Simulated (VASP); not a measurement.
# HfMoC2 (P-1) in VASP: relaxation of cell and atoms with PBE

Aim: the relaxation of cell and atoms of HfMoC2 with PBE.

Program: VASP 6.6.1. These are calculated values, not measurements. Logs are shortened: lines on timing, memory, paths and dates and some standing lists are left out, and cuts for length are marked.

### 1 The cell of the first run

The typed cell holds 4 atoms: a = 3.046 Å, b = 4.358 Å, c = 5.297 Å, α = 67.66°, β = 80.55°, γ = 82.01°.

The cell was generated, and may not be a known phase.

### 2 Relaxation of cell and atoms, PBE

The input, INCAR:

```
  PREC = Accurate
  ENCUT = 600
  EDIFF = 1E-6
  ISMEAR = 0
  SIGMA = 0.1
  LREAL = False
  LASPH = True
  NELM = 80
  ALGO = Normal
  ISIF = 3
  LWAVE = False
  LCHARG = False
  GGA = PE
  IBRION = 2
  NSW = 90
  EDIFFG = -0.04
```

The input, KPOINTS:

```
regular mesh
0
Gamma
  6 4 4
```

The input, POSCAR:

```
HfMoC2
1.0
    3.0463229700      0.0000000000      0.0000000000
    0.6055288700      4.3159304800      0.0000000000
    0.8696084700      1.9111754100      4.8629330400
Hf Mo C
1 1 2
Direct
    0.0000000000      0.0000000000      0.0000000000
    0.5000000000      0.0000000000      0.5000000000
    0.2801686900      0.6060567600      0.6965334500
    0.7198313100      0.3939432400      0.3034665500
```

Potentials or basis: VASP PAW PBE potentials, release 64 (Hf_pv, Mo_sv, C).

Launch:

```sh
$ cat potpaw_PBE.64/Hf_pv/POTCAR potpaw_PBE.64/Mo_sv/POTCAR potpaw_PBE.64/C/POTCAR > POTCAR
$ mpirun -np 1 vasp_std > vasp.out
```

OUTCAR:

```text
PREC = Accurate
   ENCUT = 600
   EDIFF = 1E-6
   ISMEAR = 0
   LREAL = False
   LASPH = True
   NELM = 80
   ISIF = 3
   GGA = PE
   IBRION = 2
   NSW = 90
   EDIFFG = -0.04

 ion  position               nearest neighbor table
   1  0.000  0.000  0.000-   3 2.69   4 2.69   4 2.74   3 2.74   2 2.83   2 2.83   2 3.26   2 3.26

   2  0.500  0.000  0.500-   3 1.79   4 1.79   1 2.83   1 2.83   1 3.26   1 3.26
   3  0.280  0.606  0.697-   2 1.79   1 2.69   1 2.74
   4  0.720  0.394  0.303-   2 1.79   1 2.69   1 2.74

  LATTYP: Found a triclinic cell.
 ALAT       =     4.3582015925
 B/A-ratio  =     2.9122365019
 C/A-ratio  =     1.2462606013
 COS(alpha) =     0.0050969867
 COS(beta)  =     0.4316964115
 COS(gamma) =     0.8787442135

  Lattice vectors:

 A1 = (   0.6055288700,   4.3159304800,   0.0000000000)
 A2 = (   5.1269891800,  10.5430363700,   4.8629330400)
 A3 = (  -0.2640796000,   2.4047550700,  -4.8629330400)

Analysis of symmetry for initial positions (statically):
=====================================================================
 Subroutine PRICEL returns:
 Original cell was already a primitive cell.

 Routine SETGRP: Setting up the symmetry group for a
 triclinic supercell.

 Subroutine GETGRP returns: Found  2 space group operations
 (whereof  2 operations were pure point group operations)
 out of a pool of  2 trial point group operations.

The static configuration has the point symmetry S_2 .

Analysis of symmetry for dynamics (positions and initial velocities):
=====================================================================
 Subroutine PRICEL returns:
 Original cell was already a primitive cell.

 Routine SETGRP: Setting up the symmetry group for a
 triclinic supercell.

 Subroutine GETGRP returns: Found  2 space group operations
 (whereof  2 operations were pure point group operations)
 out of a pool of  2 trial point group operations.

The dynamic configuration has the point symmetry S_2 .

 Subroutine INISYM returns: Found  2 space group operations
 (whereof  2 operations are pure point group operations),
 and found     1 'primitive' translations

----------------------------------------------------------------------------------------

                                     Primitive cell

  volume of cell :      63.9365

  direct lattice vectors                    reciprocal lattice vectors
     3.046322970  0.000000000  0.000000000     0.328264603 -0.046055815 -0.040601204
[... 105 lines left out ...]
   ISMEAR =     0;   SIGMA  =   0.10  broadening in eV -4-tet -1-fermi 0-gaus
   EFERMI_NEDOS =   21; number of points for ismear=-14 and -15
   IALGO  =     38    algorithm
   IMIX   =      4    mixing-type and parameters
     AMIX     =   0.40;   BMIX     =  1.00
     AMIX_MAG =   1.60;   BMIX_MAG =  1.00
  volume/ion in A,a.u.               =      15.98       107.87
  Fermi-wavevector in a.u.,A,eV,Ry     =   1.299796  2.456259 22.986637  1.689470
  Thomas-Fermi vector in A             =   2.431037
   LORBIT       =      0    0 simple, 1 ext, 2 COOP (PROOUT), +10 PAW based schemes
   GGA     = PE    functional components
   LHFCALC =     F    Hartree Fock is set to
   AEXX    =    0.0000 exact exchange contribution
   IVDW    =     0    specifies the selected vdW correction
   LEPSILON=     F    determine dielectric tensor
   LRPA    =     F    only Hartree local field effects (RPA)
 conjugate gradient relaxation of ions
 non-spin polarized calculation
 Gauss-broadening in eV      SIGMA  =   0.10
  energy-cutoff  :      600.00
  volume of cell :       63.94
 maximum number of plane-waves:      2148
   NGX = 13   NGY = 17   NGZ = 21

--------------------------------------- Ionic step        1  -------------------------------------------

 number of electron      32.0000001 magnetization

 Free energy of the ion-electron system (eV)
  ---------------------------------------------------
  ext. energy  EPLUGINS =         0.00000000
  ---------------------------------------------------
  free energy    TOTEN  =       -31.95937626 eV

  energy without entropy =      -31.93949324  energy(sigma->0) =      -31.94943475

------------------------ aborting loop because EDIFF is reached ----------------------------------------

  FORCE on cell =-STRESS in cart. coord.  units (eV):
  Direction    XX          YY          ZZ          XY          YZ          ZX
  --------------------------------------------------------------------------------------
  -------------------------------------------------------------------------------------
  Total       -0.6154369     -0.7718321      1.0992580      7.4704547     -4.8079225     -6.1326599
  in kB      -15.4221673    -19.3412589     27.5461892    187.2013367   -120.4812232   -153.6776781
  external PRESSURE =      -2.4057456 kB  Pullay stress =       0.0000000 kB
[... 95 lines left out ...]
  FREE ENERGIE OF THE ION-ELECTRON SYSTEM (eV)
  ---------------------------------------------------
  free  energy   TOTEN  =       -33.6178880129 eV

  energy  without entropy=      -33.6083551447  energy(sigma->0) =      -33.61312158

 E-fermi :  10.7657     XC(G=0): -13.5835

 val. band max:       10.7169906580   @ k =   0.3333   0.5000   0.5000
 cond. band min:      10.7924739459   @ k =   0.5000  -0.0000   0.5000
 fundamental gap:      0.0754832878
 Fermi energy:        10.7657400234

 k-point     1 :       0.0000    0.0000    0.0000
  band No.  band energies     occupation
      1     -50.7053      2.00000
      2     -25.0563      2.00000
      3     -24.7862      2.00000
      4     -24.6010      2.00000
      5     -19.2803      2.00000
      6     -18.9421      2.00000
[... 541 lines left out ...]
     19      14.8789      0.00000
     20      15.6672      0.00000

 [... further k-points ...]

[... ionic steps 4 to 18 ...]

--------------------------------------- Ionic step       19  -------------------------------------------

 number of electron      32.0000001 magnetization

------------------------ aborting loop because EDIFF is reached ----------------------------------------
[... 71 lines left out ...]
--------------------------------------- Ionic step       21  -------------------------------------------

 number of electron      32.0000001 magnetization

 Free energy of the ion-electron system (eV)
  ---------------------------------------------------
  ext. energy  EPLUGINS =         0.00000000
  ---------------------------------------------------
  free energy    TOTEN  =       -41.08266987 eV

  energy without entropy =      -41.07587742  energy(sigma->0) =      -41.07927364

 E-fermi :   9.5790     XC(G=0): -12.9518

 val. band max:        9.5664752732   @ k =   0.0000   0.0000   0.0000
 cond. band min:       9.5887774776   @ k =   0.0000   0.0000   0.0000
 fundamental gap:      0.0223022044
 Fermi energy:         9.5789964045

 k-point     1 :       0.0000    0.0000    0.0000
  band No.  band energies     occupation
      1     -52.3720      2.00000
      2     -26.4225      2.00000
      3     -26.3279      2.00000
      4     -26.3243      2.00000
      5     -21.1415      2.00000
      6     -20.6874      2.00000
[... 574 lines left out ...]
  FREE ENERGIE OF THE ION-ELECTRON SYSTEM (eV)
  ---------------------------------------------------
  free  energy   TOTEN  =       -41.0826698670 eV

  energy  without entropy=      -41.0758774226  energy(sigma->0) =      -41.07927364

 reached required accuracy - stopping structural energy minimisation
```

Wall time 24 min (1 thread of Intel Xeon 8259CL, shared host); peak memory 0.27 GiB.

What came out:

- Free energy: -41.0827 eV
- Relaxed volume: 11.33 Å³/atom
- Relaxed cell: a = 3.170 Å, b = 3.179 Å, c = 5.511 Å, α = 73.26°, β = 89.89°, γ = 59.91°
- Space group after relaxing (to 0.1 Å): R-3m (No. 166)
- Pressure after relaxing: 0.0 GPa
- Largest force after relaxing: 0.028 eV/Å
- Band gap on the k mesh: zero (bands 16 and 17 overlap by 1.39 eV)

Forces on the atoms (eV/Å):
```
Hf   0.000  0.000  0.000
Mo   0.000  0.000  0.000
C   -0.019  0.017  0.012
C    0.019 -0.017 -0.012
```

Final structure:
```
CELL_PARAMETERS angstrom
3.12864 0.30969 -0.40241
1.32619 2.88924 -0.01943
0.53627 1.53554 5.26555
ATOMIC_POSITIONS crystal
Hf 0.00000 0.00000 0.00000
Mo 0.50000 0.00000 0.50000
C 0.24602 0.50762 0.73859
C 0.75398 0.49238 0.26141
```

Levels at points of the mesh, in eV from the Fermi level:
```tsv
k point	band 14	band 15	band 16	band 17	band 18	band 19
(0.00, 0.00, 0.00)	-1.34	-1.08	-0.02	-0.01	0.01	0.83
(0.50, 0.00, 0.00)	-4.07	-3.04	-0.68	0.71	0.96	1.95
(0.00, 0.50, 0.00)	-3.77	-1.21	-1.21	0.88	1.56	2.61
(0.50, 0.50, 0.00)	-4.04	-3.00	-0.68	0.70	0.95	1.93
(0.00, 0.00, 0.50)	-2.72	-2.68	-0.83	-0.80	0.91	2.03
(0.50, 0.00, 0.50)	-3.78	-1.24	-1.18	0.90	1.57	2.60
(0.00, 0.50, 0.50)	-4.03	-2.99	-0.68	0.70	0.95	1.93
(0.50, 0.50, 0.50)	-3.77	-1.21	-1.20	0.88	1.56	2.60
```

Caveat: the k points lie up to 0.52 Å⁻¹ apart in the final cell, too coarse for converged energies and pressures of a metal; the volume moved by over 15 % at a fixed basis, so the end points are rough; spin-orbit coupling is left out, which moves the levels of the heavy elements.

The gap in the log of VASP goes by the Fermi energy; the results here count the filled bands.